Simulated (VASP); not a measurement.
# GaC30 (a cell with a defect) in VASP: a series of runs

Runs on GaC30 (a cell with a defect). Level: PBE. Tasks: single point.

Program: VASP 6.6.1. These are calculated values, not measurements. Logs are shortened: lines on timing, memory, paths and dates and some standing lists are left out, and cuts for length are marked.

**1. The cell of the first run**

The cell holds a defect, 31 atoms: a = 6.186 Å, b = 6.186 Å, c = 6.186 Å, α = 109.47°, β = 109.47°, γ = 109.47°.

**2. Single point, PBE, collinear spin**

File INCAR:

```
PREC     = Accurate       # precision mode
ENCUT    = 520            # plane-wave cutoff, eV
EDIFF    = 1E-6           # SCF threshold, eV
ISMEAR   = 0              # smearing method
SIGMA    = 0.01           # smearing width, eV
LREAL    = Auto         
LASPH    = T              # aspherical terms in the spheres
NELM     = 200            # most SCF steps
ALGO     = Normal         # electronic algorithm
ISIF     = 2              # what is computed and relaxed
LWAVE    = F              # write WAVECAR
LCHARG   = T              # write CHGCAR
ISPIN    = 2              # spin polarisation
MAGMOM   = 0 0 0.01 0.01 0.01 0.01 0.01 0.07 0.01 0.01 0.07 0.01 0 0.01 0.07 0 0.01 0.07 0.01 0.01 0.07 0.07 0.01 0.01 0.01 0.01 0 0 0.01 0.01 0.03 # initial moments
LORBIT   = 11             # projections on sites
NUPDOWN  = 1.0            # fixed moment
GGA      = PE             # functional
LELF     = T              # ELF
LVHAR    = T            
NELECT   = 135.0        
NBANDS   = 92             # bands
GGA_COMPAT= F
```

File KPOINTS:

```
Automatic mesh
0
Gamma
  1 1 1
  0.25 0.25 0.25
```

File POSCAR:

```
GaC30
1.0
   -3.5716218700      3.5716218700      3.5716218700
    3.5716218700     -3.5716218700      3.5716218700
    3.5716218700      3.5716218700     -3.5716218700
C Ga
30 1
Direct
    0.0048944712      0.0052200656      0.0044702126
    0.0049075454      0.2553030841      0.7543486193
   -0.0003578895      0.5021010255      0.5037635808
   -0.0007201389      0.7543493280      0.2510999254
    0.2537996741      0.0041750992      0.7530617135
    0.2515391923      0.2497368215      0.5034831235
    0.2516742986      0.7546224738     -0.0007690779
    0.4970350904      0.0173704265      0.4961926449
    0.5041959352      0.2500526401      0.2512272249
    0.5039210309      0.5019545193     -0.0011244349
    0.4966396714      0.7474913081      0.7665588880
    0.7537290927      0.0039067878      0.2533765751
    0.7548012366      0.2553340600      0.0044454566
    0.7535115939      0.5042247049      0.7532917332
    0.7669286504      0.7470250485      0.4966078826
    0.0007709467      0.0010997862      0.7502154673
    0.0020773657      0.2522556502      0.5013096488
   -0.0113589275      0.5089592255      0.2585101937
    0.0018209371      0.7521919551      0.0016391874
    0.2516506950      0.0067046990      0.5035972044
    0.2589675140      0.2390362758      0.2580542972
    0.2584937638      0.5093411718     -0.0118769459
    0.2513641018      0.7543130267      0.7554445087
    0.5038821940      0.0063168887      0.2509122106
    0.5017793431      0.2524880140      0.0013801334
    0.5040344836      0.5020568609      0.7557844871
    0.7506804779      0.0010741294      0.0003267289
    0.7506579850      0.2511924440      0.7502391346
    0.7559357397      0.5017908818      0.5034468934
    0.7562603966      0.7544459106      0.2511959016
    0.3777487654      0.6281627402      0.3772864000
```

Potentials or basis: VASP PAW PBE potentials, release 64 (C, Ga_d).

The run is started by

```
$ cat potpaw_PBE.64/C/POTCAR potpaw_PBE.64/Ga_d/POTCAR > POTCAR
$ mpirun -np 1 vasp_std > vasp.out
```

OUTCAR:

```text
PREC = Accurate
   ENCUT = 520
   EDIFF = 1E-6
   ISMEAR = 0
   LREAL = Auto
   LASPH = T
   NELM = 200
   ISIF = 2
   ISPIN = 2
   LORBIT = 11
   NUPDOWN = 1.0
   GGA = PE
   NELECT = 135.0

 ion  position               nearest neighbor table
   1  0.005  0.005  0.004-  21 1.53  19 1.55  27 1.56  16 1.56
   2  0.005  0.255  0.754-  22 1.53  17 1.55  16 1.56  28 1.56
   3  1.000  0.502  0.504-  29 1.51  18 1.51  17 1.55  23 1.56
   4  0.999  0.754  0.251-  30 1.50  18 1.51  19 1.54  20 1.56
   5  0.254  0.004  0.753-  25 1.54  20 1.54  23 1.55  16 1.55
   6  0.252  0.250  0.503-  20 1.50  21 1.51  17 1.54  26 1.56
[... 22 lines left out ...]
  29  0.756  0.502  0.503-   3 1.51  15 1.51  14 1.55   9 1.56
  30  0.756  0.754  0.251-   4 1.50  15 1.51  12 1.54  10 1.56
  31  0.378  0.628  0.377-  18 2.04  21 2.04  15 2.04  22 2.04   8 2.04  11 2.04

  LATTYP: Found a body centered cubic cell.
 ALAT       =     7.1432437400

  Lattice vectors:

 A1 = (  -3.5716218700,   3.5716218700,   3.5716218700)
 A2 = (   3.5716218700,  -3.5716218700,   3.5716218700)
 A3 = (   3.5716218700,   3.5716218700,  -3.5716218700)

Analysis of symmetry for initial positions (statically):
=====================================================================
 Subroutine PRICEL returns:
 Original cell was already a primitive cell.

 Routine SETGRP: Setting up the symmetry group for a
 body centered cubic supercell.

 Subroutine GETGRP returns: Found  1 space group operations
 (whereof  1 operations were pure point group operations)
 out of a pool of 48 trial point group operations.

The static configuration has the point symmetry C_1 .

Analysis of symmetry for dynamics (positions and initial velocities):
=====================================================================
 Subroutine PRICEL returns:
 Original cell was already a primitive cell.

 Routine SETGRP: Setting up the symmetry group for a
 body centered cubic supercell.

 Subroutine GETGRP returns: Found  1 space group operations
 (whereof  1 operations were pure point group operations)
 out of a pool of 48 trial point group operations.

The dynamic configuration has the point symmetry C_1 .

Analysis of structural, dynamic, and magnetic symmetry:
=====================================================================
 Subroutine PRICEL returns:
 Original cell was already a primitive cell.

 Routine SETGRP: Setting up the symmetry group for a
 body centered cubic supercell.

 Subroutine GETGRP returns: Found  1 space group operations
 (whereof  1 operations were pure point group operations)
 out of a pool of 48 trial point group operations.

The overall configuration has the point symmetry C_1 .

 Subroutine INISYM returns: Found  1 space group operations
 (whereof  1 operations are pure point group operations),
 and found     1 'primitive' translations

----------------------------------------------------------------------------------------

                                     Primitive cell

  volume of cell :     182.2453

  direct lattice vectors                    reciprocal lattice vectors
    -3.571621870  3.571621870  3.571621870     0.000000000  0.139992423  0.139992423
     3.571621870 -3.571621870  3.571621870     0.139992423  0.000000000  0.139992423
     3.571621870  3.571621870 -3.571621870     0.139992423  0.139992423  0.000000000

  length of vectors
     6.186230544  6.186230544  6.186230544     0.197979183  0.197979183  0.197979183

  position of ions in fractional coordinates (direct lattice)
     0.004894471  0.005220066  0.004470213
     0.004907545  0.255303084  0.754348619
     0.999642110  0.502101025  0.503763581
     0.999279861  0.754349328  0.251099925
     0.253799674  0.004175099  0.753061714
     0.251539192  0.249736822  0.503483123
[... 23 lines left out ...]
     0.756260397  0.754445911  0.251195902
     0.377748765  0.628162740  0.377286400

  ion indices of the primitive-cell ions
   primitive index   ion index
                 1           1
                 2           2
                 3           3
                 4           4
                 5           5
                 6           6
[... 23 lines left out ...]
                30          30
                31          31

----------------------------------------------------------------------------------------

 KPOINTS: Automatic mesh

Automatic generation of k-mesh.
 Grid dimensions read from file:
 generate k-points for:    1    1    1

 Generating k-lattice:

  Cartesian coordinates                     Fractional coordinates (reciprocal lattice)
     0.000000000  0.139992423  0.139992423     1.000000000  0.000000000  0.000000000
     0.139992423  0.000000000  0.139992423     0.000000000  1.000000000  0.000000000
     0.139992423  0.139992423  0.000000000     0.000000000  0.000000000  1.000000000

  Length of vectors
     0.197979183  0.197979183  0.197979183

  Shift w.r.t. Gamma in fractional coordinates (k-lattice)
[... 48 lines left out ...]
     AMIX_MAG =   1.60;   BMIX_MAG =  1.00
  volume/ion in A,a.u.               =       5.88        39.67
  Fermi-wavevector in a.u.,A,eV,Ry     =   1.481269  2.799193 29.853332  2.194158
  Thomas-Fermi vector in A             =   2.595200
   LORBIT       =     11    0 simple, 1 ext, 2 COOP (PROOUT), +10 PAW based schemes
   GGA     = PE    functional components
   LHFCALC =     F    Hartree Fock is set to
   AEXX    =    0.0000 exact exchange contribution
   IVDW    =     0    specifies the selected vdW correction
   LEPSILON=     F    determine dielectric tensor
   LRPA    =     F    only Hartree local field effects (RPA)
 spin polarized calculation
 Gauss-broadening in eV      SIGMA  =   0.01
  energy-cutoff  :      520.00
  volume of cell :      182.25
 maximum number of plane-waves:      4904
 NGX is ok and might be reduce to    48

 number of electron     135.0000005 magnetization       1.0000006

 Free energy of the ion-electron system (eV)
  ---------------------------------------------------
  ext. energy  EPLUGINS =         0.00000000
  ---------------------------------------------------
  free energy    TOTEN  =      -244.87293900 eV

  energy without entropy =     -244.86767410  energy(sigma->0) =     -244.87030655

 E-fermi :  11.4209     XC(G=0): -13.3377

 val. band max:       11.4182497186   @ k =   0.2500   0.2500   0.2500
 cond. band min:      11.4235092749   @ k =   0.2500   0.2500   0.2500
 fundamental gap:      0.0052595563
 Fermi energy:        11.2256535128

 spin component 1

 k-point     1 :       0.2500    0.2500    0.2500
  band No.  band energies     occupation
      1     -10.4338      1.00000
      2     -10.4315      1.00000
      3     -10.1826      1.00000
      4      -9.2787      1.00000
      5      -6.3220      1.00000
      6      -6.2429      1.00000
[... 71 lines left out ...]
     78      16.4375      0.00000
     79      16.4469      0.00000
 Fermi energy:        11.4208794967

 spin component 2

 k-point     1 :       0.2500    0.2500    0.2500
  band No.  band energies     occupation
      1     -10.3988      1.00000
      2     -10.3975      1.00000
      3     -10.1519      1.00000
      4      -9.2319      1.00000
      5      -6.2928      1.00000
      6      -6.2040      1.00000
[... 71 lines left out ...]
     78      16.4700      0.00000
     79      16.4786      0.00000
 [bands above 79 left out]

------------------------ aborting loop because EDIFF is reached ----------------------------------------

  FORCE on cell =-STRESS in cart. coord.  units (eV):
  Direction    XX          YY          ZZ          XY          YZ          ZX
  --------------------------------------------------------------------------------------
  -------------------------------------------------------------------------------------
  Total       44.3890645     44.3685818     44.4044304    -13.3628813    -13.3387762    -13.3410503
  in kB      390.2385442    390.0584743    390.3736310   -117.4773882   -117.2654719   -117.2854644
  external PRESSURE =     390.2235498 kB  Pullay stress =       0.0000000 kB

 VOLUME and BASIS-vectors are now :
 -----------------------------------------------------------------------------
  energy-cutoff  :      520.00
  volume of cell :      182.25
      direct lattice vectors                 reciprocal lattice vectors
    -3.571621870  3.571621870  3.571621870     0.000000000  0.139992423  0.139992423
     3.571621870 -3.571621870  3.571621870     0.139992423  0.000000000  0.139992423
     3.571621870  3.571621870 -3.571621870     0.139992423  0.139992423  0.000000000

 POSITION                                       TOTAL-FORCE (eV/Angst)
 -----------------------------------------------------------------------------------
      0.01713      0.01480      0.02016        -0.003683     -0.005181      0.018606
      3.58857      1.79993     -1.76487         0.016533     -0.003845     -0.001384
      0.02222      3.57628      3.56441        -0.002228      0.003272     -0.041389
      0.02203      1.77163      5.36647         0.007726      0.037203      0.033891
      1.79809      3.58122     -1.76826        -0.004917      0.015812     -0.013891
      1.79181      1.80469     -0.00788         0.027722      0.009962      0.036515
[... 23 lines left out ...]
      0.89070      0.90366      4.49849        -0.002494     -0.028174     -0.041783
      2.24191      0.45314      2.24521        -0.000008     -0.000300     -0.003831
 -----------------------------------------------------------------------------------
    total drift:                                0.067795      0.013680      0.104568

  FREE ENERGIE OF THE ION-ELECTRON SYSTEM (eV)
  ---------------------------------------------------
  free  energy   TOTEN  =      -244.8729390028 eV

  energy  without entropy=     -244.8676740993  energy(sigma->0) =     -244.87030655

 total charge

# of ion       s       p       d       tot
------------------------------------------
    1        0.826   1.753   0.000   2.579
    2        0.826   1.753   0.000   2.579
    3        0.835   1.792   0.000   2.628
    4        0.835   1.792   0.000   2.628
    5        0.831   1.778   0.000   2.609
    6        0.835   1.792   0.000   2.628
[... 23 lines left out ...]
   30        0.835   1.792   0.000   2.628
   31        0.861   1.175  10.254  12.289
--------------------------------------------------
tot         25.798  54.708  10.254  90.760

 magnetization (x)

# of ion       s       p       d       tot
------------------------------------------
    1       -0.000   0.001   0.000   0.000
    2       -0.000   0.001   0.000   0.000
    3        0.000   0.008   0.000   0.008
    4       -0.000   0.007   0.000   0.007
    5        0.001   0.011   0.000   0.012
    6       -0.000   0.007   0.000   0.007
[... 23 lines left out ...]
   30       -0.000   0.007   0.000   0.007
   31       -0.009  -0.007   0.074   0.058
--------------------------------------------------
tot          0.045   0.596   0.074   0.714
```

It took 4.1 min on 1 thread of Intel Xeon 8481C, shared host; peak memory 0.39 GiB.

Results:

* Free energy: -244.8729 eV
* Largest force: 0.067 eV/Å
* Net moment: 1.00 μB per cell
* Site moments: C +0.00, +0.01, +0.08 (each value once); Ga +0.06 μB
* Valence electrons inside the program's atomic spheres: C 2.58, 2.63, 2.61, 2.64 (each value once); Ga 12.29

Forces in eV/Å, atoms in the order of the input:
```
C   -0.004 -0.005  0.019
C    0.017 -0.004 -0.001
C   -0.002  0.003 -0.041
C    0.008  0.037  0.034
C   -0.005  0.016 -0.014
C    0.028  0.010  0.037
C   -0.001 -0.051  0.002
C    0.023  0.007 -0.051
C   -0.047  0.004  0.008
C    0.030  0.022  0.014
C   -0.062  0.023  0.007
C    0.012 -0.019  0.006
C   -0.005  0.020  0.000
C   -0.015 -0.003  0.016
C    0.006 -0.056  0.031
C    0.007  0.004 -0.014
C    0.020 -0.012 -0.004
C   -0.012 -0.039  0.042
C   -0.016  0.006  0.017
C   -0.035 -0.009 -0.030
C    0.048 -0.014 -0.041
C   -0.032  0.052 -0.017
C    0.054  0.005 -0.001
C   -0.002  0.006  0.043
C    0.006  0.020 -0.019
C   -0.019 -0.031 -0.008
C    0.010 -0.013  0.010
C   -0.015  0.007  0.008
C    0.005  0.043 -0.007
C   -0.002 -0.028 -0.042
Ga   0.000  0.000 -0.004
```

Caveat: the k points lie up to 1.24 Å⁻¹ apart, too coarse for converged energies, forces and pressures; the cell carries a net charge on a neutralising background, which shifts energy and pressure; the cell is charged against a uniform background, so pressure and absolute levels hang on convention; the total moment is fixed, so each spin has its own Fermi level and the state may be an excited one.

**3. Single point, PBE, collinear spin**

File INCAR:

```
SYSTEM = GaC30
  ALGO = Normal
  EDIFF = 1E-6
  ENCUT = 520
  GGA = PE
  GGA_COMPAT = .FALSE.
  ISIF = 2
  ISMEAR = -1
  ISPIN = 2
  LASPH = .TRUE.
  LCHARG = .TRUE.
  LELF = .TRUE.
  LORBIT = 11
  LREAL = Auto
  LVHAR = .TRUE.
  LWAVE = .FALSE.
  MAGMOM = 0 0 0.02 0.02 0.03 0.02 0.02 0.13 0.02 0.02 0.13 0.03 0 0.03 0.13 0 0.03 0.14 0.03 0.02 0.14 0.14 0.02 0.02 0.03 0.02 0 0 0.02 0.02 0.04
  NBANDS = 92
  NELECT = 134.0
  NELM = 200
  NUPDOWN = 2.0
  PREC = Accurate
  SIGMA = 0.01
```

File KPOINTS:

```
k-points
0
G
  1 1 1
  0 0 0
```

File POSCAR:

```
GaC30
1.0
   -3.5716218665      3.5716218665      3.5716218665
    3.5716218665     -3.5716218665      3.5716218665
    3.5716218665      3.5716218665     -3.5716218665
C Ga
30 1
Direct
    0.0045186499      0.0066825610      0.0053386194
    0.0044786037      0.2561539944      0.7558327257
    0.0005655836      0.5035334445      0.5050025513
    0.0005281578      0.7557792400      0.2526721120
    0.2540021897      0.0052072396      0.7543824876
    0.2518483904      0.2522043809      0.5049680058
    0.2518516338      0.7557703617      0.0013970059
    0.4977010812      0.0193271547      0.4985045251
    0.5041201641      0.2522104008      0.2526768834
    0.5041232633      0.5034868274      0.0013257375
    0.4977324992      0.7493983166      0.7684977393
    0.7535526064      0.0052052526      0.2547978200
    0.7550334083      0.2562137763      0.0053596276
    0.7535633545      0.5056774047      0.7544047675
    0.7676823866      0.7493535931      0.4985193502
    0.0005189783      0.0026845869      0.7518467989
    0.0019040298      0.2535714777      0.5022972520
   -0.0121639505      0.5095319164      0.2587232101
    0.0019485611      0.7531602914      0.0027559309
    0.2514334845      0.0066308493      0.5044595645
    0.2578517184      0.2394781789      0.2586884735
    0.2578451007      0.5094612922     -0.0113948863
    0.2514561161      0.7553314082      0.7558631924
    0.5036630415      0.0066384898      0.2522525895
    0.5014700902      0.2535775092      0.0027604180
    0.5036686907      0.5031231891      0.7558169903
    0.7510591864      0.0027375029      0.0013453697
    0.7510086702      0.2521843816      0.7518640775
    0.7549776270      0.5030985351      0.5044966336
    0.7549898377      0.7552984796      0.2522481223
    0.3780180149      0.6296399444      0.3787753827
```

Potentials or basis: VASP PAW PBE potentials, release 64 (C, Ga_d).

The run is started by

```
$ cat potpaw_PBE.64/C/POTCAR potpaw_PBE.64/Ga_d/POTCAR > POTCAR
$ mpirun -np 1 vasp_gam > vasp.out
```

It took 2.7 min on 1 thread of Intel Xeon 8481C, shared host; peak memory 0.38 GiB.

Results (log left out):

```
Free energy                                           : -254.2567 eV
Largest force                                         : 0.719 eV/Å
Net moment                                            : 2.00 μB per cell
Site moments                                          : C +0.00, +0.02, +0.03, +0.16 (each value once); Ga +0.09 μB
Valence electrons inside the program's atomic spheres : C 2.57, 2.61, 2.60, 2.62 (each value once); Ga 12.24
```

Forces in eV/Å, atoms in the order of the input:
```
C    0.157 -0.049  0.160
C    0.154  0.161 -0.049
C   -0.312  0.290  0.569
C   -0.310  0.571  0.302
C   -0.118  0.145  0.144
C    0.296 -0.307  0.572
C    0.295  0.568 -0.305
C   -0.133 -0.134 -0.136
C    0.568 -0.307  0.298
C    0.576  0.298 -0.309
C   -0.133 -0.138 -0.140
C    0.147  0.147 -0.119
C   -0.050  0.160  0.152
C    0.139 -0.123  0.147
C   -0.133 -0.138 -0.138
C    0.054 -0.155 -0.157
C   -0.134 -0.136  0.127
C    0.113  0.137  0.137
C   -0.136  0.124 -0.144
C   -0.558  0.309 -0.305
C    0.138  0.118  0.136
C    0.142  0.137  0.121
C   -0.569 -0.302  0.311
C   -0.300  0.307 -0.562
C    0.123 -0.141 -0.133
C   -0.302 -0.563  0.309
C   -0.157 -0.153  0.045
C   -0.160  0.051 -0.153
C    0.306 -0.557 -0.297
C    0.307 -0.303 -0.559
Ga  -0.011 -0.016 -0.021
```

Caveat: the k points lie up to 1.24 Å⁻¹ apart, too coarse for converged energies, forces and pressures; the cell carries a net charge on a neutralising background, which shifts energy and pressure; the cell is charged against a uniform background, so pressure and absolute levels hang on convention; the total moment is fixed, so each spin has its own Fermi level and the state may be an excited one.
